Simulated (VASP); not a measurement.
# ZnO in VASP: settings compared

ZnO is run at these levels: PBE, r2SCAN; tasks: single point.

All numbers are computed with VASP 6.6.1; they aren't measurements. Logs are shortened: lines on timing, memory, paths and dates and some standing lists are left out, and cuts for length are marked.

### 1 The cell of the first run

It takes space group Cmc2_1 (No. 36, orthorhombic). Conventional cell: a = 3.316 Å, b = 5.604 Å, c = 5.211 Å, α = 90.00°, β = 90.00°, γ = 90.00°. Within 2.6 Å of Zn (site symmetry m) lie 4 O at 1.99 Å. Within 2.6 Å of O (site symmetry m) lie 4 Zn at 1.99 Å.

### 2 Single point, PBE (uniaxial x strain +2.5%)

Contents of INCAR:

```
ALGO = Normal
EDIFF = 1E-6
ENCUT = 1340
GGA = PE
GGA_COMPAT = F
ISIF = 2
ISMEAR = -1
LASPH = T
LCHARG = F
LREAL = F
LWAVE = F
NBANDS = 26
NELM = 120
PREC = Accurate
SIGMA = 0.02
```

Contents of KPOINTS:

```
k-points
0
Gamma
  12 12 6
```

Contents of POSCAR:

```
ZnO
1.0
    3.3162243829      0.0000000000      0.0000000000
   -1.6581121915      2.8018873759      0.0000000000
    0.0000000000      0.0000000000      5.2109518227
Zn O
2 2
Direct
    0.3320297847      0.6640595694     -0.0038562075
    0.6679702153      0.3359404306      0.4961437925
    0.3306176637      0.6612353273      0.3788562075
    0.6693823363      0.3387646727      0.8788562075
```

Potentials or basis: VASP PAW PBE potentials, release 64 (Zn, O_h).

The run is started by

```
$ cat potpaw_PBE.64/Zn/POTCAR potpaw_PBE.64/O_h/POTCAR > POTCAR
$ mpirun -np 1 vasp_std > vasp.out
```

OUTCAR:

```text
EDIFF = 1E-6
   ENCUT = 1340
   GGA = PE
   ISIF = 2
   ISMEAR = -1
   LASPH = T
   LREAL = F
   NELM = 120
   PREC = Accurate

 ion  position               nearest neighbor table
   1  0.332  0.664  0.996-   4 1.99   4 1.99   4 1.99   3 1.99
   2  0.668  0.336  0.496-   3 1.99   3 1.99   3 1.99   4 1.99
   3  0.331  0.661  0.379-   2 1.99   2 1.99   2 1.99   1 1.99
   4  0.669  0.339  0.879-   1 1.99   1 1.99   1 1.99   2 1.99

  Warning from LATTYP: Monoclinic adjustment (A1->A3, A2->A1, A3->A2)!
  LATTYP: Found a base centered orthorhombic cell.
 ALAT       =     3.3162243829
 B/A-ratio  =     1.6898056660
 C/A-ratio  =     1.5713507957

  Lattice vectors:

 A1 = (   1.6581121915,  -2.8018873759,   0.0000000000)
 A2 = (   1.6581121914,   2.8018873759,   0.0000000000)
 A3 = (   0.0000000000,   0.0000000000,   5.2109518227)

Analysis of symmetry for initial positions (statically):
=====================================================================
 Subroutine PRICEL returns:
 Original cell was already a primitive cell.

 Routine SETGRP: Setting up the symmetry group for a
 base centered orthorhombic supercell.

 Subroutine GETGRP returns: Found  4 space group operations
 (whereof  2 operations were pure point group operations)
 out of a pool of  8 trial point group operations.

The static configuration has the point symmetry C_1h.
 The point group associated with its full space group is C_2v.

Analysis of symmetry for dynamics (positions and initial velocities):
=====================================================================
 Subroutine PRICEL returns:
 Original cell was already a primitive cell.

 Routine SETGRP: Setting up the symmetry group for a
 base centered orthorhombic supercell.

 Subroutine GETGRP returns: Found  4 space group operations
 (whereof  2 operations were pure point group operations)
 out of a pool of  8 trial point group operations.

The dynamic configuration has the point symmetry C_1h.
 The point group associated with its full space group is C_2v.

 Subroutine INISYM returns: Found  4 space group operations
 (whereof  2 operations are pure point group operations),
 and found     1 'primitive' translations

----------------------------------------------------------------------------------------

                                     Primitive cell

  volume of cell :      48.4185

[... 89 lines left out ...]
   LASPH  =      T    aspherical Exc in radial PAW
   ENCUT  = 1340.0 eV  98.49 Ry    9.92 a.u.   9.90  9.72 15.55*2*pi/ulx,y,z
   NELM   =    120;   NELMIN=  2; NELMDL= -5     # of ELM steps
   EDIFF  = 0.1E-05   stopping-criterion for ELM
   LREAL  =      F    real-space projection
   EDIFFG = 0.1E-04   stopping-criterion for IOM
   NSW    =      0    number of steps for IOM
   IBRION =     -1    ionic relax: 0-MD 1-quasi-New 2-CG
   NFREE  =      0    steps in history (QN), initial steepest desc. (CG)
   ISIF   =      2    stress and relaxation
   ISYM   =      2    0-nonsym 1-usesym 2-fastsym
   POTIM  = 0.5000    time-step for ionic-motion
   TEBEG  =    0.0;   TEEND  =   0.0 temperature during run
   PSTRESS=    0.0 pullay stress
   NELECT =      36.0000    total number of electrons
   NUPDOWN=      -1.0000    fix difference up-down
   EMIN   =  10.00;   EMAX   =-10.00  energy-range for DOS
   EFERMI =   0.00;   METHOD = LEGACY
   ISMEAR =    -1;   SIGMA  =   0.02  broadening in eV -4-tet -1-fermi 0-gaus
   EFERMI_NEDOS =   21; number of points for ismear=-14 and -15
   IALGO  =     38    algorithm
   IMIX   =      4    mixing-type and parameters
     AMIX     =   0.40;   BMIX     =  1.00
     AMIX_MAG =   1.60;   BMIX_MAG =  1.00
  volume/ion in A,a.u.               =      12.10        81.69
  Fermi-wavevector in a.u.,A,eV,Ry     =   1.483105  2.802661 29.927365  2.199599
  Thomas-Fermi vector in A             =   2.596808
   LORBIT       =      0    0 simple, 1 ext, 2 COOP (PROOUT), +10 PAW based schemes
   GGA     = PE    functional components
   LHFCALC =     F    Hartree Fock is set to
   AEXX    =    0.0000 exact exchange contribution
   IVDW    =     0    specifies the selected vdW correction
   LEPSILON=     F    determine dielectric tensor
   LRPA    =     F    only Hartree local field effects (RPA)
 non-spin polarized calculation
  energy-cutoff  :     1340.00
  volume of cell :       48.42
 maximum number of plane-waves:      5426
   NGX = 19   NGY = 19   NGZ = 31

 number of electron      36.0000002 magnetization

 Free energy of the ion-electron system (eV)
  ---------------------------------------------------
  ext. energy  EPLUGINS =         0.00000000
  ---------------------------------------------------
  free energy    TOTEN  =       -17.85749266 eV

  energy without entropy =      -17.85749266  energy(sigma->0) =      -17.85749266

 E-fermi :   1.7706     XC(G=0): -10.8238

 val. band max:        1.3868379576   @ k =   0.0000   0.0000   0.0000
 cond. band min:       2.1318862098   @ k =   0.0000   0.0000   0.0000
 fundamental gap:      0.7450482522
 Fermi energy:         1.7706252010

 k-point     1 :       0.0000    0.0000    0.0000
  band No.  band energies     occupation
      1     -16.5842      2.00000
      2     -15.8717      2.00000
      3      -4.2798      2.00000
      4      -4.2269      2.00000
      5      -4.1666      2.00000
      6      -4.0980      2.00000
[... 685 lines left out ...]
     25      13.8160      0.00000
     26      14.7220      0.00000

 [... further k-points ...]

------------------------ aborting loop because EDIFF is reached ----------------------------------------

  FORCE on cell =-STRESS in cart. coord.  units (eV):
  Direction    XX          YY          ZZ          XY          YZ          ZX
  --------------------------------------------------------------------------------------
  -------------------------------------------------------------------------------------
  Total        0.5116565      1.1048497      1.2651723     -0.0000000      0.0000000      0.0000000
  in kB       16.9307991     36.5596601     41.8647601     -0.0000000      0.0000000      0.0000000
  external PRESSURE =      31.7850731 kB  Pullay stress =       0.0000000 kB

 VOLUME and BASIS-vectors are now :
 -----------------------------------------------------------------------------
  energy-cutoff  :     1340.00
  volume of cell :       48.42
      direct lattice vectors                 reciprocal lattice vectors
     3.316224383  0.000000000  0.000000000     0.301547750  0.178451141  0.000000000
    -1.658112192  2.801887376  0.000000000     0.000000000  0.356902283  0.000000000
     0.000000000  0.000000000  5.210951823     0.000000000  0.000000000  0.191903521

 POSITION                                       TOTAL-FORCE (eV/Angst)
 -----------------------------------------------------------------------------------
     -0.00000      1.86062      5.19086         0.000000     -0.010509     -0.006007
      1.65811      0.94127      2.58538        -0.000000      0.010509     -0.006007
      0.00000      1.85271      1.97420         0.000000     -0.012244      0.006007
      1.65811      0.94918      4.57968        -0.000000      0.012244      0.006007
 -----------------------------------------------------------------------------------
    total drift:                                0.000000     -0.000000      0.000042

  FREE ENERGIE OF THE ION-ELECTRON SYSTEM (eV)
  ---------------------------------------------------
  free  energy   TOTEN  =       -17.8574926628 eV

  energy  without entropy=      -17.8574926628  energy(sigma->0) =      -17.85749266
```

OSZICAR:

```text
N       E                     dE             d eps       ncg     rms          rms(c)
DAV:   1     0.444789875267E+03    0.44479E+03   -0.31321E+04  9016   0.377E+03
DAV:   2     0.583863034121E+02   -0.38640E+03   -0.36327E+03  9184   0.671E+02
DAV:   3    -0.167019218257E+02   -0.75088E+02   -0.72143E+02 10592   0.216E+02
DAV:   4    -0.210313940618E+02   -0.43295E+01   -0.42883E+01  9792   0.575E+01
DAV:   5    -0.210771687760E+02   -0.45775E-01   -0.45732E-01 10136   0.589E+00    0.146E+01
DAV:   6    -0.176650614836E+02    0.34121E+01   -0.60656E+00 14826   0.615E+01    0.862E+00
DAV:   7    -0.179055914120E+02   -0.24053E+00   -0.31918E+00 10684   0.173E+01    0.535E+00
DAV:   8    -0.179032657355E+02    0.23257E-02   -0.54742E-01 12110   0.718E+00    0.185E+00
DAV:   9    -0.178558732389E+02    0.47392E-01   -0.96123E-02 12622   0.585E+00    0.460E-01
DAV:  10    -0.178572644850E+02   -0.13912E-02   -0.42404E-02  9150   0.176E+00    0.115E-01
DAV:  11    -0.178575132217E+02   -0.24874E-03   -0.17880E-03 10906   0.941E-01    0.542E-02
DAV:  12    -0.178574812527E+02    0.31969E-04   -0.35816E-04 10982   0.576E-01    0.982E-03
DAV:  13    -0.178574980603E+02   -0.16808E-04   -0.65667E-05  9426   0.687E-02    0.232E-02
DAV:  14    -0.178574927577E+02    0.53026E-05   -0.13221E-05  9930   0.353E-02    0.418E-03
DAV:  15    -0.178574926628E+02    0.94910E-07   -0.18191E-06  8934   0.107E-02
   1 F= -.17857493E+02 E0= -.17857493E+02  d E =-.192806E-10
```

Run time: 6.5 min. Hardware: 1 thread of AMD EPYC 9R45 (Zen 5), shared host; peak memory 0.81 GiB.

Results:

- Free energy: -17.8575 eV
- Pressure: 3.2 GPa
- Largest force: 0.014 eV/Å
- Band gap on the k mesh: 0.75 eV

Forces in eV/Å, atoms in the order of the input:
```
Zn   0.000 -0.011 -0.006
Zn   0.000  0.011 -0.006
O    0.000 -0.012  0.006
O    0.000  0.012  0.006
```

Caveat: the cell differs from its parent crystal (uniaxial x strain +2.5%); the cell stands under pressure; semilocal functionals underestimate gaps, and a narrow one can read as zero.

### 3 Single point, PBE (shear xy strain -1.5%)

Contents of INCAR:

```
PREC = Accurate
ENCUT = 520
EDIFF = 1E-6
ISMEAR = -1
SIGMA = 0.02
LREAL = False
LASPH = True
NELM = 60
ALGO = Normal
ISIF = 2
LWAVE = False
LCHARG = False
GGA = PE
NBANDS = 26
```

Contents of KPOINTS:

```
regular mesh
0
Gamma
  12 12 6
```

Contents of POSCAR:

```
ZnO
1.0
    3.2353408614     -0.0242650564      0.0000000000
   -1.6386845860      2.8140199041      0.0000000000
    0.0000000000      0.0000000000      5.2109518227
Zn O
2 2
Direct
    0.3352233762      0.6666564399     -0.0023341813
    0.6647766238      0.3333435601      0.4976658187
    0.3359205286      0.6667448033      0.3773341813
    0.6640794714      0.3332551967      0.8773341813
```

Potentials or basis: VASP PAW PBE potentials, release 64 (Zn, O).

The run is started by

```
$ cat potpaw_PBE.64/Zn/POTCAR potpaw_PBE.64/O/POTCAR > POTCAR
$ mpirun -np 1 vasp_std > vasp.out
```

It took 2.1 min on 1 thread of Intel Xeon 6975P-C (Granite Rapids), shared host; peak memory 0.39 GiB.

The run converged. Its results:

```
Free energy            : -17.8073 eV
Pressure               : 7.2 GPa
Largest force          : 0.007 eV/Å
Band gap on the k mesh : 0.78 eV
```

Forces on the atoms (eV/Å):
```
Zn   0.003  0.000  0.002
Zn  -0.003  0.000  0.002
O    0.007  0.000 -0.002
O   -0.007  0.000 -0.002
```

Stress tensor (GPa, compression positive):
```
7.14 0.55 0.00
0.55 7.16 0.00
0.00 0.00 7.29
```

Levels at points of the mesh, in eV from the valence-band top:
```tsv
k point	band 14	band 15	band 16	band 17	band 18	band 19	band 20	band 21	band 22	band 23
(0.00, 0.00, 0.00)	-0.86	-0.78	-0.11	-0.04	0.00	0.78	5.23	8.21	12.81	13.02
(0.50, 0.00, 0.00)	-3.56	-2.85	-2.36	-1.29	-0.90	5.76	6.82	7.57	8.51	10.67
(0.00, 0.50, 0.00)	-3.60	-2.86	-2.31	-1.32	-0.87	5.79	6.86	7.58	8.54	10.60
(0.50, 0.50, 0.00)	-3.63	-2.88	-2.26	-1.34	-0.84	5.82	6.88	7.59	8.57	10.54
(0.00, 0.00, 0.50)	-2.27	-0.44	-0.44	-0.39	-0.39	3.45	3.45	10.08	10.08	13.12
(0.50, 0.00, 0.50)	-3.77	-1.58	-1.58	-1.39	-1.39	5.69	5.69	8.48	8.48	11.26
(0.00, 0.50, 0.50)	-3.79	-1.54	-1.54	-1.40	-1.40	5.70	5.70	8.45	8.45	11.30
(0.50, 0.50, 0.50)	-3.80	-1.51	-1.51	-1.41	-1.41	5.71	5.71	8.42	8.42	11.35
```

Caveat: the cell differs from its parent crystal (shear xy strain -1.5%); the cell stands under pressure; semilocal functionals underestimate gaps, and a narrow one can read as zero.

### 4 Single point, r2SCAN (shear xy strain -1.5%)

POSCAR is that of step 3.

Contents of INCAR.step1:

```
  ALGO = Normal
  EDIFF = 1E-4
  ENCUT = 520
  GGA = PE
  ISMEAR = 0
  LASPH = True
  LCHARG = False
  LREAL = False
  LWAVE = True
  NBANDS = 26
  NELM = 60
  PREC = Accurate
  SIGMA = 0.01
```

Contents of INCAR.step2:

```
  ALGO = Normal
  EDIFF = 1E-7
  ENCUT = 520
  ISIF = 2
  ISMEAR = 0
  ISTART = 1
  LASPH = True
  LCHARG = False
  LMIXTAU = True
  LREAL = False
  LWAVE = False
  METAGGA = R2SCAN
  NBANDS = 26
  NELM = 60
  PREC = Accurate
  SIGMA = 0.01
```

Contents of KPOINTS:

```
k-points
0
Gamma
  12 12 6
```

The run is started by

```
$ cat potpaw_PBE.64/Zn/POTCAR potpaw_PBE.64/O/POTCAR > POTCAR
$ cp INCAR.step1 INCAR
$ mpirun -np 1 vasp_std > vasp.out
$ cp INCAR.step2 INCAR
$ mpirun -np 1 vasp_std > vasp.out
```

It took 6.8 min on 1 thread of Intel Xeon 6975P-C (Granite Rapids), shared host; peak memory 0.4 GiB.

The run converged. Its results:

```
Free energy            : -36.3167 eV
Pressure               : 1.0 GPa
Largest force          : 0.015 eV/Å
Band gap on the k mesh : 1.22 eV
```

Forces on the atoms (eV/Å):
```
Zn   0.015  0.003  0.004
Zn  -0.015 -0.003  0.004
O    0.003  0.000 -0.004
O   -0.003  0.000 -0.004
```

Stress tensor (GPa, compression positive):
```
0.97 0.57 0.00
0.57 1.01 0.00
0.00 0.00 1.10
```

Levels at points of the mesh, in eV from the valence-band top:
```csv
k point,band 14,band 15,band 16,band 17,band 18,band 19,band 20,band 21,band 22,band 23
"(0.00, 0.00, 0.00)",-0.87,-0.80,-0.11,-0.03,0.00,1.22,5.85,8.82,13.61,13.83
"(0.50, 0.00, 0.00)",-3.58,-2.87,-2.40,-1.30,-0.91,6.38,7.31,8.06,9.28,11.44
"(0.00, 0.50, 0.00)",-3.61,-2.89,-2.35,-1.33,-0.88,6.42,7.34,8.07,9.31,11.36
"(0.50, 0.50, 0.00)",-3.65,-2.90,-2.30,-1.35,-0.86,6.45,7.37,8.08,9.34,11.30
"(0.00, 0.00, 0.50)",-2.26,-0.45,-0.45,-0.39,-0.39,3.92,3.92,10.81,10.81,13.93
"(0.50, 0.00, 0.50)",-3.80,-1.61,-1.61,-1.42,-1.42,6.23,6.23,9.20,9.20,11.94
"(0.00, 0.50, 0.50)",-3.81,-1.57,-1.57,-1.43,-1.43,6.23,6.23,9.17,9.17,11.98
"(0.50, 0.50, 0.50)",-3.82,-1.54,-1.54,-1.44,-1.44,6.24,6.24,9.13,9.13,12.04
```

Caveat: the cell differs from its parent crystal (shear xy strain -1.5%); the PAW data sets were made with another functional, which shifts forces and pressure a little.

### 5 Overview

| level | potentials or basis | cell | cutoff (eV) | smearing | gap on the mesh (eV) | pressure (GPa) | largest force (eV/Å) |
| --- | --- | --- | --- | --- | --- | --- | --- |
| PBE | VASP PAW PBE potentials, release 64 (Zn, O_h) | a = 3.316, b = 3.256, c = 5.211 Å, angles 90.0, 90.0, 120.6°, 4 atoms, uniaxial x strain +2.5% | 1340 | fermi-dirac 0.02 eV | 0.75 | 3.2 | 0.01 |
| PBE | VASP PAW PBE potentials, release 64 (Zn, O) | a = 3.235, b = 3.256, c = 5.211 Å, angles 90.0, 90.0, 120.6°, 4 atoms, shear xy strain -1.5% | 520 | fermi-dirac 0.02 eV | 0.78 | 7.2 | 0.01 |
| r2SCAN | VASP PAW PBE potentials, release 64 (Zn, O) | a = 3.235, b = 3.256, c = 5.211 Å, angles 90.0, 90.0, 120.6°, 4 atoms, shear xy strain -1.5% | 520 | gaussian 0.01 eV | 1.22 | 1.0 | 0.02 |

Alike in all rows: task single point; no spin polarisation; k mesh 12 × 12 × 6.

Caveats: the cell stands under pressure (at least some runs); semilocal functionals underestimate gaps, and a narrow one can read as zero (at least some runs); the PAW data sets were made with another functional, which shifts forces and pressure a little (at least some runs).

Absolute energies hang on the potentials; compare differences alone.
